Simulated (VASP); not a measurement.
# HoSiI4 (P-6m2) in VASP: further runs

HoSiI4 is run at these levels: PBE; tasks: single point.

All numbers are computed with VASP 6.6.1; they aren't measurements. Logs are shortened: lines on timing, memory, paths and dates and some standing lists are left out, and cuts for length are marked.

**1. The cell of the first run**

The structure is hexagonal, space group P-6m2 (No. 187). The conventional cell has a = 4.090 Å, b = 4.090 Å, c = 15.772 Å, α = 90.00°, β = 90.00°, γ = 120.00°. Ho (site symmetry -6m2) has 6 I at 3.08 Å and 6 Ho at 4.09 Å within 4.1 Å. Si (site symmetry -6m2) has 6 I at 3.02 Å and 6 Si at 4.09 Å within 4.1 Å. I (site symmetry 3m) has 3 Ho at 3.08 Å and 7 I at 3.94 to 4.09 Å within 4.1 Å. Within 4.1 Å of I (site symmetry 3m) lie 3 Si at 3.02 Å and 7 I at 3.77 to 4.09 Å.

The cell was built from a structure type or drawn by symmetry, and may not be a known phase.

**2. Single point, PBE**

The input, INCAR:

```
PREC = Accurate ; ENCUT = 500
EDIFF = 1E-6 ; ISMEAR = 0
SIGMA = 0.2 ; LREAL = F
LASPH = T ; NELM = 200
ALGO = Normal ; ISIF = 2
LWAVE = F ; LCHARG = F
GGA = PE ; NBANDS = 30
GGA_COMPAT = F ; LMAXMIX = 6
```

The input, KPOINTS:

```
Automatic mesh
0
Gamma
  5 5 1
```

The input, POSCAR:

```
HoSiI4
1.0
    4.0902351494     -0.0000000030      0.0000000000
   -2.0451175721      3.5422475483      0.0000000000
    0.0000000000      0.0000000000     15.7715041717
Ho Si I
1 1 4
Direct
    0.6666666667      0.3333333333      0.5000000000
    0.6666666667      0.3333333333      0.0000000000
    0.3333333333      0.6666666667      0.6249241467
    0.0000000000      0.0000000000      0.8803383396
    0.0000000000      0.0000000000      0.1196616604
    0.3333333333      0.6666666667      0.3750758533
```

Potentials or basis: VASP PAW PBE potentials, release 64 (Ho_3, Si, I), 4f in core.

Command:

```bash
$ cat potpaw_PBE.64/Ho_3/POTCAR potpaw_PBE.64/Si/POTCAR potpaw_PBE.64/I/POTCAR > POTCAR
$ mpirun -np 1 vasp_std > vasp.out
```

OUTCAR:

```text
PREC = Accurate
   ENCUT = 500
   EDIFF = 1E-6
   ISMEAR = 0
   LREAL = F
   LASPH = T
   NELM = 200
   ISIF = 2
   GGA = PE

 ion  position               nearest neighbor table
   1  0.667  0.333  0.500-   3 3.08   6 3.08   3 3.08   6 3.08   3 3.08   6 3.08
   2  0.667  0.333  0.000-   4 3.02   5 3.02   4 3.02   5 3.02   4 3.02   5 3.02
   3  0.333  0.667  0.625-   1 3.08   1 3.08   1 3.08
   4  0.000  0.000  0.880-   2 3.02   2 3.02   2 3.02
   5  0.000  0.000  0.120-   2 3.02   2 3.02   2 3.02
   6  0.333  0.667  0.375-   1 3.08   1 3.08   1 3.08

  LATTYP: Found a hexagonal cell.
 ALAT       =     4.0902351494
 C/A-ratio  =     3.8558917998

  Lattice vectors:

 A1 = (   4.0902351494,  -0.0000000030,   0.0000000000)
 A2 = (  -2.0451175721,   3.5422475483,   0.0000000000)
 A3 = (   0.0000000000,   0.0000000000,  15.7715041717)

Analysis of symmetry for initial positions (statically):
=====================================================================
 Subroutine PRICEL returns:
 Original cell was already a primitive cell.

 Routine SETGRP: Setting up the symmetry group for a
 hexagonal supercell.

 Subroutine GETGRP returns: Found 12 space group operations
 (whereof 12 operations were pure point group operations)
 out of a pool of 24 trial point group operations.

The static configuration has the point symmetry D_3h.

Analysis of symmetry for dynamics (positions and initial velocities):
=====================================================================
 Subroutine PRICEL returns:
 Original cell was already a primitive cell.

 Routine SETGRP: Setting up the symmetry group for a
 hexagonal supercell.

 Subroutine GETGRP returns: Found 12 space group operations
 (whereof 12 operations were pure point group operations)
 out of a pool of 24 trial point group operations.

The dynamic configuration has the point symmetry D_3h.

 Subroutine INISYM returns: Found 12 space group operations
 (whereof 12 operations are pure point group operations),
 and found     1 'primitive' translations

----------------------------------------------------------------------------------------

                                     Primitive cell

  volume of cell :     228.5074

  direct lattice vectors                    reciprocal lattice vectors
     4.090235149 -0.000000003  0.000000000     0.244484721  0.141153319  0.000000000
    -2.045117572  3.542247548  0.000000000     0.000000000  0.282306639  0.000000000
     0.000000000  0.000000000 15.771504172     0.000000000  0.000000000  0.063405493

  length of vectors
     4.090235149  4.090235149 15.771504172     0.282306639  0.282306639  0.063405493

  position of ions in fractional coordinates (direct lattice)
     0.666666667  0.333333333  0.500000000
     0.666666667  0.333333333  0.000000000
     0.333333333  0.666666667  0.624924147
     0.000000000  0.000000000  0.880338340
     0.000000000  0.000000000  0.119661660
     0.333333333  0.666666667  0.375075853

  ion indices of the primitive-cell ions
   primitive index   ion index
                 1           1
                 2           2
                 3           3
                 4           4
                 5           5
                 6           6

----------------------------------------------------------------------------------------

 KPOINTS: Automatic mesh

Automatic generation of k-mesh.
 Grid dimensions read from file:
 generate k-points for:    5    5    1

 Generating k-lattice:

  Cartesian coordinates                     Fractional coordinates (reciprocal lattice)
     0.048896944  0.028230664  0.000000000     0.200000000  0.000000000  0.000000000
     0.000000000  0.056461328  0.000000000     0.000000000  0.200000000  0.000000000
     0.000000000  0.000000000  0.063405493     0.000000000  0.000000000  1.000000000

  Length of vectors
     0.056461328  0.056461328  0.063405493

  Shift w.r.t. Gamma in fractional coordinates (k-lattice)
     0.000000000  0.000000000  0.000000000

 Subroutine IBZKPT returns following result:
 ===========================================

 Found      5 irreducible k-points:

 Following reciprocal coordinates:
            Coordinates               Weight
  0.000000  0.000000  0.000000      1.000000
  0.200000 -0.000000  0.000000      6.000000
  0.400000  0.000000  0.000000      6.000000
  0.200000  0.200000  0.000000      6.000000
  0.400000  0.200000  0.000000      6.000000
   k-points           NKPTS =      5   k-points in BZ     NKDIM =      5   number of bands    NBANDS=     30
   number of dos      NEDOS =    301   number of ions     NIONS =      6
   total plane-waves  NPLWV = 108000
   dimension x,y,z NGX =    30 NGY =   30 NGZ =  120
   dimension x,y,z NGXF=    60 NGYF=   60 NGZF=  240
   ions per type =               1   1   4
   NGX,Y,Z   is equivalent  to a cutoff of  12.19, 12.19, 12.65 a.u.
   NGXF,Y,Z  is equivalent  to a cutoff of  24.39, 24.39, 25.30 a.u.
 SYSTEM =  unknown system
   PREC   = accura    normal or accurate (medium, high low for compatibility)
   ISTART =      0    job   : 0-new  1-cont  2-samecut
   ICHARG =      2    charge: 1-file 2-atom 10-const
   ISPIN  =      1    spin polarized calculation?
   LNONCOLLINEAR =      F non collinear calculations
   LSORBIT =      F    spin-orbit coupling
   LASPH  =      T    aspherical Exc in radial PAW
   ENCUT  =  500.0 eV  36.75 Ry    6.06 a.u.   7.46  7.46 28.76*2*pi/ulx,y,z
   NELM   =    200;   NELMIN=  2; NELMDL= -5     # of ELM steps
   EDIFF  = 0.1E-05   stopping-criterion for ELM
   LREAL  =      F    real-space projection
   EDIFFG = 0.1E-04   stopping-criterion for IOM
   NSW    =      0    number of steps for IOM
   IBRION =     -1    ionic relax: 0-MD 1-quasi-New 2-CG
   NFREE  =      0    steps in history (QN), initial steepest desc. (CG)
   ISIF   =      2    stress and relaxation
   ISYM   =      2    0-nonsym 1-usesym 2-fastsym
   POTIM  = 0.5000    time-step for ionic-motion
   TEBEG  =    0.0;   TEEND  =   0.0 temperature during run
   PSTRESS=    0.0 pullay stress
   NELECT =      41.0000    total number of electrons
   NUPDOWN=      -1.0000    fix difference up-down
   EMIN   =  10.00;   EMAX   =-10.00  energy-range for DOS
   EFERMI =   0.00;   METHOD = LEGACY
   ISMEAR =     0;   SIGMA  =   0.20  broadening in eV -4-tet -1-fermi 0-gaus
   EFERMI_NEDOS =   21; number of points for ismear=-14 and -15
   IALGO  =     38    algorithm
   IMIX   =      4    mixing-type and parameters
     AMIX     =   0.40;   BMIX     =  1.00
     AMIX_MAG =   1.60;   BMIX_MAG =  1.00
  volume/ion in A,a.u.               =      38.08       257.01
  Fermi-wavevector in a.u.,A,eV,Ry     =   0.923356  1.744891 11.600150  0.852587
  Thomas-Fermi vector in A             =   2.048984
   LORBIT       =      0    0 simple, 1 ext, 2 COOP (PROOUT), +10 PAW based schemes
   GGA     = PE    functional components
   LHFCALC =     F    Hartree Fock is set to
   AEXX    =    0.0000 exact exchange contribution
   IVDW    =     0    specifies the selected vdW correction
   LEPSILON=     F    determine dielectric tensor
   LRPA    =     F    only Hartree local field effects (RPA)
 non-spin polarized calculation
 Gauss-broadening in eV      SIGMA  =   0.20
  energy-cutoff  :      500.00
  volume of cell :      228.51
 maximum number of plane-waves:      5847
 NGX is ok and might be reduce to    30
   NGX = 15   NGY = 15   NGZ = 57

 number of electron      40.9999997 magnetization

 Free energy of the ion-electron system (eV)
  ---------------------------------------------------
  ext. energy  EPLUGINS =         0.00000000
  ---------------------------------------------------
  free energy    TOTEN  =       -19.46504797 eV

  energy without entropy =      -19.39198809  energy(sigma->0) =      -19.42851803

 E-fermi :   4.4790     XC(G=0):  -8.1929

 val. band max:        4.4308821752   @ k =   0.2000   0.2000   0.0000
 cond. band min:       4.5943972188   @ k =   0.2000  -0.0000   0.0000
 fundamental gap:      0.1635150436
 Fermi energy:         4.4790025120

 k-point     1 :       0.0000    0.0000    0.0000
  band No.  band energies     occupation
      1     -20.6878      2.00000
      2     -20.5478      2.00000
      3     -20.5478      2.00000
      4     -10.0988      2.00000
      5     -10.0359      2.00000
      6      -9.6339      2.00000
[... 22 lines left out ...]
     29       6.5300      0.00000
     30       8.1734      0.00000

 k-point     2 :       0.2000   -0.0000    0.0000
  band No.  band energies     occupation
      1     -20.6750      2.00000
      2     -20.5954      2.00000
      3     -20.5581      2.00000
      4      -9.8898      2.00000
      5      -9.8229      2.00000
      6      -9.5421      2.00000
[... 22 lines left out ...]
     29       7.3226      0.00000
     30       8.7911      0.00000

 k-point     3 :       0.4000    0.0000    0.0000
  band No.  band energies     occupation
      1     -20.6708      2.00000
      2     -20.6544      2.00000
      3     -20.5748      2.00000
      4      -9.5248      2.00000
      5      -9.4050      2.00000
      6      -9.3846      2.00000
[... 22 lines left out ...]
     29       7.6254      0.00000
     30       8.5118      0.00000

 k-point     4 :       0.2000    0.2000    0.0000
  band No.  band energies     occupation
      1     -20.6583      2.00000
      2     -20.6448      2.00000
      3     -20.5836      2.00000
      4      -9.5988      2.00000
      5      -9.4967      2.00000
      6      -9.4156      2.00000
[... 22 lines left out ...]
     29       8.2475      0.00000
     30       8.6218      0.00000

 k-point     5 :       0.4000    0.2000    0.0000
  band No.  band energies     occupation
      1     -20.6686      2.00000
      2     -20.6480      2.00000
      3     -20.6055      2.00000
      4      -9.4090      2.00000
      5      -9.3322      2.00000
      6      -9.2570      2.00000
[... 22 lines left out ...]
     29       7.7217      0.00000
     30       8.9466      0.00000

------------------------ aborting loop because EDIFF is reached ----------------------------------------

  FORCE on cell =-STRESS in cart. coord.  units (eV):
  Direction    XX          YY          ZZ          XY          YZ          ZX
  --------------------------------------------------------------------------------------
  -------------------------------------------------------------------------------------
  Total        0.0360443      0.0360443      0.4091551      0.0000000      0.0000000      0.0000000
  in kB        0.2527242      0.2527242      2.8687867      0.0000000      0.0000000      0.0000000
  external PRESSURE =       1.1247451 kB  Pullay stress =       0.0000000 kB

 VOLUME and BASIS-vectors are now :
 -----------------------------------------------------------------------------
  energy-cutoff  :      500.00
  volume of cell :      228.51
      direct lattice vectors                 reciprocal lattice vectors
     4.090235149 -0.000000003  0.000000000     0.244484721  0.141153319  0.000000000
    -2.045117572  3.542247548  0.000000000     0.000000000  0.282306639  0.000000000
     0.000000000  0.000000000 15.771504172     0.000000000  0.000000000  0.063405493

 POSITION                                       TOTAL-FORCE (eV/Angst)
 -----------------------------------------------------------------------------------
      2.04512      1.18075      7.88575        -0.000000      0.000000      0.000000
      2.04512      1.18075      0.00000        -0.000000      0.000000      0.000000
      0.00000      2.36150      9.85599         0.000000     -0.000000      0.040796
      0.00000      0.00000     13.88426         0.000000      0.000000     -0.002610
      0.00000      0.00000      1.88724         0.000000     -0.000000      0.002610
      0.00000      2.36150      5.91551        -0.000000     -0.000000     -0.040796
 -----------------------------------------------------------------------------------
    total drift:                                0.000000     -0.000000      0.000000

  FREE ENERGIE OF THE ION-ELECTRON SYSTEM (eV)
  ---------------------------------------------------
  free  energy   TOTEN  =       -19.4650479660 eV

  energy  without entropy=      -19.3919880933  energy(sigma->0) =      -19.42851803
```

It took 32 s on 1 thread of Intel Xeon 6975P-C (Granite Rapids), shared host; peak memory 0.32 GiB.

Results:

```
Free energy            : -19.4650 eV
Pressure               : 0.1 GPa
Largest force          : 0.041 eV/Å
Band gap on the k mesh : zero (an odd number of electrons rules out a gap without spin polarisation)
```

Forces on the atoms (eV/Å):
```
Ho   0.000  0.000  0.000
Si   0.000  0.000  0.000
I    0.000  0.000  0.041
I    0.000  0.000 -0.003
I    0.000  0.000  0.003
I    0.000  0.000 -0.041
```

Stress tensor (GPa, compression positive):
```
0.03 0.00 0.00
0.00 0.03 0.00
0.00 0.00 0.29
```

Caveat: the k points lie up to 0.40 Å⁻¹ apart, too coarse for converged energies and pressures of a metal; spin-orbit coupling is left out, which moves the levels of the heavy elements; this functional lacks dispersion, which binds the layers, so the pressure and a relaxed spacing across them are unreliable; the 4f electrons are frozen in the core, so they carry no moment and show no levels; an odd number of electrons without spin polarisation forces a metal; a magnetic or distorted state may lie lower; the run has no spin polarisation. Spin polarisation is off, so any magnetic state and its effect on volume and gap are missing.

**3. Single point, PBE**

This run uses another cell than the first one, of 41.29 Å³/atom.

The input, INCAR:

```
  PREC = Accurate
  ENCUT = 500
  EDIFF = 1E-6
  ISMEAR = 0
  SIGMA = 0.2
  LREAL = F
  LASPH = T
  NELM = 200
  ALGO = Normal
  ISIF = 2
  LWAVE = F
  LCHARG = T
  GGA = PE
  LELF = T
  LVHAR = T
  NBANDS = 30
  GGA_COMPAT = F
  LMAXMIX = 6
```

The input, KPOINTS:

```
regular mesh
0
Gamma
  3 3 3
```

The input, POSCAR:

```
HoSiI4
1.0
    8.2660470602      0.0000000034      0.0000000000
   -4.1330235330      7.1586067413      0.0000000000
    0.0000000000      0.0000000000      4.1864345465
Ho Si I
1 1 4
Direct
    0.6666666667      0.3333333333      0.0000000000
    0.0000000000      0.0000000000      0.0000000000
    0.3333333333      0.6666666667      0.0000000000
    0.7086632661      0.8543316331      0.5000000000
    0.1456683669      0.8543316331      0.5000000000
    0.1456683669      0.2913367339      0.5000000000
```

Potentials or basis: VASP PAW PBE potentials, release 64 (Ho_3, Si, I), 4f in core.

Command:

```bash
$ cat potpaw_PBE.64/Ho_3/POTCAR potpaw_PBE.64/Si/POTCAR potpaw_PBE.64/I/POTCAR > POTCAR
$ mpirun -np 1 vasp_std > vasp.out
```

It took 33 s on 1 thread of Intel Xeon 6975P-C (Granite Rapids), shared host; peak memory 0.33 GiB.

The run converged. Its results:

```
Free energy            : -13.1653 eV
Pressure               : 0.1 GPa
Largest force          : 0.007 eV/Å
Band gap on the k mesh : zero (an odd number of electrons rules out a gap without spin polarisation)
```

Forces on the atoms (eV/Å):
```
Ho   0.000  0.000  0.000
Si   0.000  0.000  0.000
I    0.000  0.000  0.000
I    0.006  0.003  0.000
I   -0.006  0.003  0.000
I    0.000 -0.007  0.000
```

Levels at points of the mesh, in eV from the Fermi level:
| k point | band 19 | band 20 | band 21 | band 22 | band 23 | band 24 |
| --- | --- | --- | --- | --- | --- | --- |
| (0.00, 0.00, 0.00) | -1.10 | -0.96 | -0.96 | 0.17 | 0.58 | 0.58 |

Caveat: the k points lie up to 0.50 Å⁻¹ apart, too coarse for converged energies and pressures of a metal; spin-orbit coupling is left out, which moves the levels of the heavy elements; the 4f electrons are frozen in the core, so they carry no moment and show no levels; an odd number of electrons without spin polarisation forces a metal; a magnetic or distorted state may lie lower; the run has no spin polarisation. Spin polarisation is off, so any magnetic state and its effect on volume and gap are missing.

**4. Single point, PBE**

This run uses another cell than the first one, of 40.92 Å³/atom.

The input, INCAR:

```
PREC     = Accurate       # precision mode
ENCUT    = 500            # plane-wave cutoff, eV
EDIFF    = 1E-6           # SCF threshold, eV
ISMEAR   = 0              # smearing method
SIGMA    = 0.2            # smearing width, eV
LREAL    = F              # projectors in reciprocal space
LASPH    = T              # aspherical terms in the spheres
NELM     = 200            # most SCF steps
ALGO     = Normal         # electronic algorithm
ISIF     = 2              # what is computed and relaxed
LWAVE    = F              # write WAVECAR
LCHARG   = F              # write CHGCAR
GGA      = PE             # functional
NBANDS   = 30             # bands
GGA_COMPAT= F            
LMAXMIX  = 6              # l up to which the mixer works
```

KPOINTS is that of step 3.

The input, POSCAR:

```
HoSiI4
1.0
    8.2141115176     -0.0000000034      0.0000000000
   -4.1070557558      7.1136292455      0.0000000000
    0.0000000000      0.0000000000      4.2013565971
Ho Si I
1 1 4
Direct
    0.0000000000      0.0000000000      0.0000000000
    0.6666666667      0.3333333333      0.0000000000
    0.3333333333      0.6666666667      0.0000000000
    0.5206607325      0.4793392675      0.5000000000
    0.5206607325      1.0413214649      0.5000000000
   -0.0413214649      0.4793392675      0.5000000000
```

Command:

```bash
$ cat potpaw_PBE.64/Ho_3/POTCAR potpaw_PBE.64/Si/POTCAR potpaw_PBE.64/I/POTCAR > POTCAR
$ mpirun -np 1 vasp_std > vasp.out
```

Run time: 33 s. Hardware: 1 thread of Intel Xeon 6975P-C (Granite Rapids), shared host; peak memory 0.34 GiB.

The run converged. Its results:

```yaml
Free_energy: -13.1621 eV
Pressure: 0.2 GPa
Largest_force: 0.011 eV/Å
Band_gap_on_the_k_mesh: zero (an odd number of electrons rules out a gap without spin polarisation)
```

Forces on the atoms (eV/Å):
```
Ho   0.000  0.000  0.000
Si   0.000  0.000  0.000
I    0.000  0.000  0.000
I   -0.010  0.006  0.000
I    0.000 -0.011  0.000
I    0.010  0.006  0.000
```

Stress tensor (GPa, compression positive):
```
0.26 0.00 0.00
0.00 0.26 0.00
0.00 0.00 0.09
```

Levels at points of the mesh, in eV from the Fermi level:
```tsv
k point	band 17	band 18	band 19	band 20	band 21	band 22	band 23	band 24	band 25	band 26
(0.00, 0.00, 0.00)	-1.63	-1.62	-1.17	-0.98	-0.98	0.18	0.59	0.59	1.22	1.22
```

Caveat: the k points lie up to 0.50 Å⁻¹ apart, too coarse for converged energies and pressures of a metal; spin-orbit coupling is left out, which moves the levels of the heavy elements; the 4f electrons are frozen in the core, so they carry no moment and show no levels; an odd number of electrons without spin polarisation forces a metal; a magnetic or distorted state may lie lower; the run has no spin polarisation.

**5. Summary**

```tsv
cell	k mesh	gap on the mesh (eV)	pressure (GPa)	largest force (eV/Å)
a = 4.090, b = 4.090, c = 15.772 Å, angles 90.0, 90.0, 120.0°, 6 atoms, atomic positions A	5 × 5 × 1	none	0.1	0.04
a = 8.266, b = 8.266, c = 4.186 Å, angles 90.0, 90.0, 120.0°, 6 atoms, atomic positions B	3 × 3 × 3	none	0.1	0.01
a = 8.214, b = 8.214, c = 4.201 Å, angles 90.0, 90.0, 120.0°, 6 atoms, atomic positions B	3 × 3 × 3	none	0.2	0.01
```

Alike in all rows: task single point; level PBE; potentials or basis VASP PAW PBE potentials, release 64 (Ho_3, Si, I), 4f in core; no spin polarisation; cutoff (eV) 500; smearing gaussian 0.2 eV.

Caveats: all runs use coarse meshes; spin-orbit coupling is left out, which moves the levels of the heavy elements; the 4f electrons are frozen in the core, so they carry no moment and show no levels; an odd number of electrons without spin polarisation forces a metal; a magnetic or distorted state may lie lower; the run has no spin polarisation; this functional lacks dispersion, which binds the layers, so the pressure and a relaxed spacing across them are unreliable (at least some runs).

Absolute energies hang on the potentials; compare differences alone.
